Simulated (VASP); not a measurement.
# CmC (R-3m) in VASP: further runs

The runs below take CmC through single point, relaxation of shape and atoms at fixed volume, with PBE+U.

All numbers are computed with VASP 6.6.1; they aren't measurements. Logs are shortened: lines on timing, memory, paths and dates and some standing lists are left out, and cuts for length are marked.

### 1 The cell of the first run

The typed cell holds 2 atoms: a = 3.678 Å, b = 3.678 Å, c = 3.678 Å, α = 59.94°, β = 59.94°, γ = 59.94°.

### 2 Single point, PBE+U, collinear spin

File INCAR:

```
PREC = Accurate
ENCUT = 520
EDIFF = 1E-7
ISMEAR = 0
SIGMA = 0.05
LREAL = False
LASPH = True
NELM = 150
ALGO = Normal
ISIF = 2
LWAVE = False
LCHARG = True
ISPIN = 2
MAGMOM = 7.22 0
LORBIT = 11
LMAXMIX = 6
LDAU = True
LDAUTYPE = 2
LDAUL = 3 -1
LDAUU = 4 0
LDAUJ = 0 0
LDAUPRINT = 1
GGA = PE
LELF = True
LVHAR = True
NBANDS = 22
```

File KPOINTS:

```
Automatic mesh
0
Gamma
  10 10 10
```

File POSCAR:

```
CmC
1.0
    1.8372575330      1.0607411313      3.0041684362
   -1.8372575330      1.0607411313      3.0041684362
    0.0000000000     -2.1214822625      3.0041684362
Cm C
1 1
Direct
    0.5000000000      0.5000000000      0.5000000000
    0.0000000000      0.0000000000      0.0000000000
```

Potentials or basis: VASP PAW PBE potentials, release 64 (Cm, C).

Command:

```
> cat potpaw_PBE.64/Cm/POTCAR potpaw_PBE.64/C/POTCAR > POTCAR
> mpirun -np 1 vasp_std > vasp.out
```

OUTCAR:

```text
PREC = Accurate
   ENCUT = 520
   EDIFF = 1E-7
   ISMEAR = 0
   LREAL = False
   LASPH = True
   NELM = 150
   ISIF = 2
   ISPIN = 2
   LORBIT = 11
   GGA = PE

 ion  position               nearest neighbor table
   1  0.500  0.500  0.500-   2 2.60   2 2.60   2 2.60   2 2.60   2 2.60   2 2.60
   2  0.000  0.000  0.000-   1 2.60   1 2.60   1 2.60   1 2.60   1 2.60   1 2.60

  LATTYP: Found a trigonal (rhomboedric) cell.
 ALAT       =     3.6777323153
 COS(alpha) =     0.5008744090

  Lattice vectors:

 A1 = (   1.8372575330,   1.0607411313,   3.0041684362)
 A2 = (  -1.8372575330,   1.0607411313,   3.0041684362)
 A3 = (   0.0000000000,  -2.1214822625,   3.0041684362)

Analysis of symmetry for initial positions (statically):
=====================================================================
 Subroutine PRICEL returns:
 Original cell was already a primitive cell.

 Routine SETGRP: Setting up the symmetry group for a
 trigonal (rhombohedral) supercell.

 Subroutine GETGRP returns: Found 12 space group operations
 (whereof 12 operations were pure point group operations)
 out of a pool of 12 trial point group operations.

The static configuration has the point symmetry D_3d.

Analysis of symmetry for dynamics (positions and initial velocities):
=====================================================================
 Subroutine PRICEL returns:
 Original cell was already a primitive cell.

 Routine SETGRP: Setting up the symmetry group for a
 trigonal (rhombohedral) supercell.

 Subroutine GETGRP returns: Found 12 space group operations
 (whereof 12 operations were pure point group operations)
 out of a pool of 12 trial point group operations.

The dynamic configuration has the point symmetry D_3d.

Analysis of structural, dynamic, and magnetic symmetry:
=====================================================================
 Subroutine PRICEL returns:
 Original cell was already a primitive cell.

 Routine SETGRP: Setting up the symmetry group for a
 trigonal (rhombohedral) supercell.

 Subroutine GETGRP returns: Found 12 space group operations
 (whereof 12 operations were pure point group operations)
 out of a pool of 12 trial point group operations.

The overall configuration has the point symmetry D_3d.

 Subroutine INISYM returns: Found 12 space group operations
 (whereof 12 operations are pure point group operations),
 and found     1 'primitive' translations

----------------------------------------------------------------------------------------

                                     Primitive cell

  volume of cell :      35.1281

  direct lattice vectors                    reciprocal lattice vectors
     1.837257533  1.060741131  3.004168436     0.272144754  0.157122847  0.110956939
    -1.837257533  1.060741131  3.004168436    -0.272144754  0.157122847  0.110956939
     0.000000000 -2.121482262  3.004168436     0.000000000 -0.314245694  0.110956939

  length of vectors
[... 115 lines left out ...]
   LEPSILON=     F    determine dielectric tensor
   LRPA    =     F    only Hartree local field effects (RPA)
 spin polarized calculation
 Gauss-broadening in eV      SIGMA  =   0.05
  energy-cutoff  :      520.00
  volume of cell :       35.13
 maximum number of plane-waves:       960
   NGX = 13   NGY = 13   NGZ = 13

atom =   1  type =  1  l = 3

 onsite density matrix

spin component  1

  0.9799 -0.0000  0.0000 -0.0054 -0.0000  0.0000  0.0000
 -0.0000  0.9763  0.0000  0.0000  0.0029  0.0000 -0.0000
  0.0000  0.0000  0.9813  0.0000 -0.0000  0.0029  0.0000
 -0.0054  0.0000  0.0000  0.9811 -0.0000  0.0000  0.0000
 -0.0000  0.0029 -0.0000 -0.0000  0.9813  0.0000  0.0000
  0.0000  0.0000  0.0029  0.0000  0.0000  0.9763 -0.0000
  0.0000 -0.0000  0.0000  0.0000  0.0000 -0.0000  0.9826

spin component  2

  0.0121  0.0000  0.0000  0.0098  0.0000  0.0000  0.0000
  0.0000  0.0187  0.0000 -0.0000 -0.0047  0.0000 -0.0000
  0.0000  0.0000  0.0103  0.0000  0.0000 -0.0047 -0.0000
  0.0098 -0.0000  0.0000  0.0099 -0.0000  0.0000 -0.0000
  0.0000 -0.0047  0.0000 -0.0000  0.0103  0.0000  0.0000
  0.0000  0.0000 -0.0047  0.0000  0.0000  0.0187 -0.0000
  0.0000 -0.0000 -0.0000 -0.0000  0.0000 -0.0000  0.0081

 occupancies and eigenvectors

  o =  0.0011  v =  0.0000  0.0000  0.0000  0.0000  0.0000  0.0000  0.0000 -0.6667  0.0000  0.0000  0.7453  0.0000 -0.0000  0.0000      0.0000  0.0000  0.0000  0.0000  0.0000  0.0000  0.0000  0.0000  0.0000  0.0000  0.0000  0.0000  0.0000  0.0000
  o =  0.0081  v =  0.0000  0.0000  0.0000  0.0000  0.0000  0.0000  0.0000 -0.0000 -0.0000  0.0000 -0.0000 -0.0000  0.0000  1.0000      0.0000  0.0000  0.0000  0.0000  0.0000  0.0000  0.0000  0.0000  0.0000  0.0000  0.0000  0.0000  0.0000  0.0000
  o =  0.0082  v =  0.0000  0.0000  0.0000  0.0000  0.0000  0.0000  0.0000  0.0000  0.4077 -0.0000 -0.0000  0.9131 -0.0000  0.0000      0.0000  0.0000  0.0000  0.0000  0.0000  0.0000  0.0000  0.0000  0.0000  0.0000  0.0000  0.0000  0.0000  0.0000
  o =  0.0082  v =  0.0000  0.0000  0.0000  0.0000  0.0000  0.0000  0.0000 -0.0000  0.0000  0.9131 -0.0000  0.0000  0.4077 -0.0000      0.0000  0.0000  0.0000  0.0000  0.0000  0.0000  0.0000  0.0000  0.0000  0.0000  0.0000  0.0000  0.0000  0.0000
  o =  0.0209  v =  0.0000  0.0000  0.0000  0.0000  0.0000  0.0000  0.0000  0.0000 -0.9131 -0.0000  0.0000  0.4077  0.0000  0.0000      0.0000  0.0000  0.0000  0.0000  0.0000  0.0000  0.0000  0.0000  0.0000  0.0000  0.0000  0.0000  0.0000  0.0000
  o =  0.0209  v =  0.0000  0.0000  0.0000  0.0000  0.0000  0.0000  0.0000 -0.0000  0.0000 -0.4077 -0.0000 -0.0000  0.9131 -0.0000      0.0000  0.0000  0.0000  0.0000  0.0000  0.0000  0.0000  0.0000  0.0000  0.0000  0.0000  0.0000  0.0000  0.0000
  o =  0.0209  v =  0.0000  0.0000  0.0000  0.0000  0.0000  0.0000  0.0000 -0.7453 -0.0000  0.0000 -0.6667  0.0000 -0.0000  0.0000      0.0000  0.0000  0.0000  0.0000  0.0000  0.0000  0.0000  0.0000  0.0000  0.0000  0.0000  0.0000  0.0000  0.0000
  o =  0.9750  v =  0.0000  0.9118  0.0000  0.0000 -0.4106 -0.0000  0.0000  0.0000  0.0000  0.0000  0.0000  0.0000  0.0000  0.0000      0.0000  0.0000  0.0000  0.0000  0.0000  0.0000  0.0000  0.0000  0.0000  0.0000  0.0000  0.0000  0.0000  0.0000
  o =  0.9750  v = -0.0000  0.0000 -0.4106 -0.0000 -0.0000  0.9118  0.0000  0.0000  0.0000  0.0000  0.0000  0.0000  0.0000  0.0000      0.0000  0.0000  0.0000  0.0000  0.0000  0.0000  0.0000  0.0000  0.0000  0.0000  0.0000  0.0000  0.0000  0.0000
  o =  0.9750  v =  0.7455 -0.0000 -0.0000  0.6665  0.0000  0.0000 -0.0000  0.0000  0.0000  0.0000  0.0000  0.0000  0.0000  0.0000      0.0000  0.0000  0.0000  0.0000  0.0000  0.0000  0.0000  0.0000  0.0000  0.0000  0.0000  0.0000  0.0000  0.0000
  o =  0.9826  v =  0.0000 -0.0000  0.0000  0.0000 -0.0000  0.0000  1.0000  0.0000  0.0000  0.0000  0.0000  0.0000  0.0000  0.0000      0.0000  0.0000  0.0000  0.0000  0.0000  0.0000  0.0000  0.0000  0.0000  0.0000  0.0000  0.0000  0.0000  0.0000
  o =  0.9826  v =  0.0000 -0.4106 -0.0000 -0.0000 -0.9118 -0.0000 -0.0000  0.0000  0.0000  0.0000  0.0000  0.0000  0.0000  0.0000      0.0000  0.0000  0.0000  0.0000  0.0000  0.0000  0.0000  0.0000  0.0000  0.0000  0.0000  0.0000  0.0000  0.0000
  o =  0.9826  v = -0.0000  0.0000 -0.9118 -0.0000  0.0000 -0.4106  0.0000  0.0000  0.0000  0.0000  0.0000  0.0000  0.0000  0.0000      0.0000  0.0000  0.0000  0.0000  0.0000  0.0000  0.0000  0.0000  0.0000  0.0000  0.0000  0.0000  0.0000  0.0000
  o =  0.9860  v =  0.6665  0.0000  0.0000 -0.7455  0.0000 -0.0000 -0.0000  0.0000  0.0000  0.0000  0.0000  0.0000  0.0000  0.0000      0.0000  0.0000  0.0000  0.0000  0.0000  0.0000  0.0000  0.0000  0.0000  0.0000  0.0000  0.0000  0.0000  0.0000

 number of electron      22.0000000 magnetization       6.8707962

 Free energy of the ion-electron system (eV)
  ---------------------------------------------------
  ext. energy  EPLUGINS =         0.00000000
  ---------------------------------------------------
  free energy    TOTEN  =       -25.89522113 eV

  energy without entropy =      -25.89201666  energy(sigma->0) =      -25.89361890

 E-fermi :   8.3870     XC(G=0): -11.5534

 val. band max:        8.3848258213   @ k =  -0.4000   0.4000   0.1000
 cond. band min:       8.3884061788   @ k =   0.1000   0.0000   0.0000
 fundamental gap:      0.0035803575
 Fermi energy:         8.3869940698

 spin component 1

 k-point     1 :       0.0000    0.0000    0.0000
  band No.  band energies     occupation
      1     -42.1761      1.00000
      2     -11.5984      1.00000
      3     -11.5972      1.00000
      4     -11.5972      1.00000
      5      -1.4601      1.00000
      6       4.6459      1.00000
[... 1193 lines left out ...]
     21      20.6792      0.00000
     22      21.7431      0.00000

 [... further k-points ...]

------------------------ aborting loop because EDIFF is reached ----------------------------------------

  FORCE on cell =-STRESS in cart. coord.  units (eV):
  Direction    XX          YY          ZZ          XY          YZ          ZX
  --------------------------------------------------------------------------------------
  -------------------------------------------------------------------------------------
  Total       -0.1843561     -0.1843561     -0.2177293      0.0000000     -0.0000000      0.0000000
  in kB       -8.4083934     -8.4083934     -9.9305323      0.0000000     -0.0000000      0.0000000
  external PRESSURE =      -8.9157730 kB  Pullay stress =       0.0000000 kB

 VOLUME and BASIS-vectors are now :
 -----------------------------------------------------------------------------
  energy-cutoff  :      520.00
  volume of cell :       35.13
      direct lattice vectors                 reciprocal lattice vectors
     1.837257533  1.060741131  3.004168436     0.272144754  0.157122847  0.110956939
    -1.837257533  1.060741131  3.004168436    -0.272144754  0.157122847  0.110956939
     0.000000000 -2.121482262  3.004168436     0.000000000 -0.314245694  0.110956939

 POSITION                                       TOTAL-FORCE (eV/Angst)
 -----------------------------------------------------------------------------------
      0.00000      0.00000      4.50625         0.000000     -0.000000     -0.000000
      0.00000      0.00000      0.00000         0.000000      0.000000      0.000000
 -----------------------------------------------------------------------------------
    total drift:                               -0.000000     -0.000000      0.000000

  FREE ENERGIE OF THE ION-ELECTRON SYSTEM (eV)
  ---------------------------------------------------
  free  energy   TOTEN  =       -25.8952211290 eV

  energy  without entropy=      -25.8920166621  energy(sigma->0) =      -25.89361890

 total charge

# of ion       s       p       d       f       tot
--------------------------------------------------
    1        2.176   6.279   0.867   6.929  16.251
    2        0.907   1.341   0.000   0.000   2.247
--------------------------------------------------
tot          3.082   7.620   0.867   6.929  18.498

 magnetization (x)

# of ion       s       p       d       f       tot
--------------------------------------------------
    1        0.018  -0.069   0.154   6.757   6.861
    2       -0.022  -0.157   0.000   0.000  -0.179
--------------------------------------------------
tot         -0.004  -0.226   0.154   6.757   6.682
```

It took 4.2 min on 1 thread of Intel Xeon Platinum 8259CL at 2.50GHz (Skylake/Cascade Lake), shared host; peak memory 0.3 GiB.

Results:

```
Free energy                                           : -25.8952 eV
Pressure                                              : -0.9 GPa
Net moment                                            : 6.87 μB per cell
Site moments                                          : Cm +6.86; C -0.18 μB
Valence electrons inside the program's atomic spheres : Cm 16.25; C 2.25
```

Stress tensor (GPa, compression positive):
```
-0.84  0.00  0.00
 0.00 -0.84  0.00
 0.00  0.00 -0.99
```

Eigenvalues of the final occupation matrices:
```tsv
site	spin	trace	eigenvalues
site 1 f	1	6.86	0.97 0.97 0.98 0.98 0.98 0.98 0.99
site 1 f	2	0.09	0.00 0.01 0.01 0.01 0.02 0.02 0.02
```

Caveat: the magnetic or orbital state may not be the lowest; spin-orbit coupling is left out, which moves the levels of the heavy elements; the U is typed as a test and isn't derived for this compound.

### 3 Single point, PBE+U, collinear spin

File INCAR:

```
SYSTEM = CmC
ALGO = Normal ; EDIFF = 1E-6
ENCUT = 520 ; GGA = PE
ISIF = 2 ; ISMEAR = 0
ISPIN = 2 ; LASPH = .TRUE.
LCHARG = .FALSE. ; LDAU = .TRUE.
LDAUJ = 0 0 ; LDAUL = 3 -1
LDAUPRINT = 1 ; LDAUTYPE = 2
LDAUU = 4 0 ; LMAXMIX = 6
LORBIT = 11 ; LREAL = .FALSE.
LWAVE = .FALSE. ; MAGMOM = 7.25 0
NBANDS = 22 ; NELM = 150
PREC = Accurate ; SIGMA = 0.05
```

File KPOINTS:

```
k-points
0
G
  10 10 10
  0 0 0
```

File POSCAR:

```
CmC
1.0
    1.8377029285      1.0609982805      3.0048967190
   -1.8377029285      1.0609982805      3.0048967190
    0.0000000000     -2.1219965609      3.0048967190
Cm C
1 1
Direct
    0.5000000000      0.5000000000      0.5000000000
    0.0000000000      0.0000000000      0.0000000000
```

Potentials or basis: VASP PAW PBE potentials, release 64 (Cm, C).

Command:

```
> cat potpaw_PBE.64/Cm/POTCAR potpaw_PBE.64/C/POTCAR > POTCAR
> mpirun -np 1 vasp_std > vasp.out
```

It took 3.8 min on 1 thread of Intel Xeon Platinum 8259CL at 2.50GHz (Skylake/Cascade Lake), shared host; peak memory 0.3 GiB.

It converged, with:

* Free energy: -25.8951 eV
* Pressure: -1.0 GPa
* Net moment: 6.87 μB per cell
* Site moments: Cm +6.86; C -0.18 μB
* Valence electrons inside the program's atomic spheres: Cm 16.25; C 2.25

Stress tensor (GPa, compression positive):
```
-0.91  0.00  0.00
 0.00 -0.91  0.00
 0.00  0.00 -1.06
```

Levels at points of the mesh, in eV from the Fermi level:
Spin up:
| k point | band 11 | band 12 | band 13 | band 14 | band 15 | band 16 | band 17 | band 18 | band 19 | band 20 |
| --- | --- | --- | --- | --- | --- | --- | --- | --- | --- | --- |
| (0.00, 0.00, 0.00) | -3.05 | -3.05 | 2.32 | 2.32 | 2.32 | 2.62 | 2.64 | 2.64 | 4.52 | 4.79 |
| (0.50, 0.00, 0.00) | -3.12 | -3.04 | -2.86 | -1.46 | -1.44 | 6.12 | 6.41 | 6.43 | 7.13 | 11.52 |
| (0.50, 0.50, 0.00) | -3.21 | -3.17 | -0.30 | -0.03 | 1.68 | 1.69 | 6.83 | 7.50 | 8.17 | 8.17 |
| (0.50, 0.50, 0.50) | -3.12 | -3.04 | -2.86 | -1.44 | -1.44 | 6.11 | 6.41 | 6.41 | 7.13 | 11.51 |
Spin down:
| k point | band 4 | band 5 | band 6 | band 7 | band 8 | band 9 | band 10 | band 11 | band 12 | band 13 |
| --- | --- | --- | --- | --- | --- | --- | --- | --- | --- | --- |
| (0.00, 0.00, 0.00) | -17.20 | -9.84 | 0.49 | 0.49 | 0.49 | 3.70 | 3.85 | 3.87 | 3.87 | 4.87 |
| (0.50, 0.00, 0.00) | -17.30 | -6.97 | -3.49 | -1.29 | -1.28 | 3.77 | 4.12 | 4.12 | 4.63 | 4.63 |
| (0.50, 0.50, 0.00) | -17.62 | -8.97 | 0.31 | 0.60 | 0.60 | 0.80 | 4.29 | 4.30 | 4.49 | 4.49 |
| (0.50, 0.50, 0.50) | -17.30 | -6.97 | -3.50 | -1.27 | -1.27 | 3.76 | 4.13 | 4.13 | 4.63 | 4.63 |

Eigenvalues of the final occupation matrices:
| site | spin | trace | eigenvalues |
| --- | --- | --- | --- |
| site 1 f | 1 | 6.86 | 0.98 0.98 0.98 0.98 0.98 0.98 0.99 |
| site 1 f | 2 | 0.09 | 0.00 0.01 0.01 0.01 0.02 0.02 0.02 |

Caveat: the magnetic or orbital state may not be the lowest; spin-orbit coupling is left out, which moves the levels of the heavy elements; the U is typed as a test and isn't derived for this compound.

(Continued in part 2 of 2.)
